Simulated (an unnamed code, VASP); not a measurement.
**One calculation of PtSeS, two programs**

```
Pt S Se
1.0
     3.40779    0.00000    0.00000
    -1.70390    2.95123    0.00000
     0.00000    0.00000   32.00000
Pt S Se
1 1 1
Direct
  0.00000 0.00000 0.50340
  0.33333 0.66667 0.54589
  0.33333 0.66667 0.45071
```

Change from the starting cell: biaxial strain -0.020, then relaxed in part.

Alike in both runs: functional PBE; dispersion D3(BJ); k mesh 15 × 15 × 1; occupations gaussian, width 0.1 eV; no spin polarisation.

The unnamed code relaxed the structure, and its values are those at the end. VASP's run is a single point on that final structure, the one shown.

|  | VASP | unnamed code |
| --- | --- | --- |
| version | VASP 6.6.1 | unnamed code |
| potentials or method | VASP PAW PBE potentials, release 64 (Pt, S, Se) | scalar-relativistic, plane waves, PAW |
| plane-wave cutoff (eV) | 400 | 420 |
| valence electrons in the cell | 22 | 40 |

```tsv
	VASP	unnamed code	unnamed code less VASP
gap on the k mesh at the Fermi level (eV)	none	none	-
rms of the force components (eV/Å)	0.013	0.004	-0.0092
```

A gap of «none» marks a metal or a gap that the smearing closes. VASP's potentials hold 22 valence electrons a cell and the unnamed code's 40, so a difference there can come from the potentials and not from the codes. The unnamed code's warnings: stress scf threshold loose.

Neither program's run includes spin-orbit coupling.
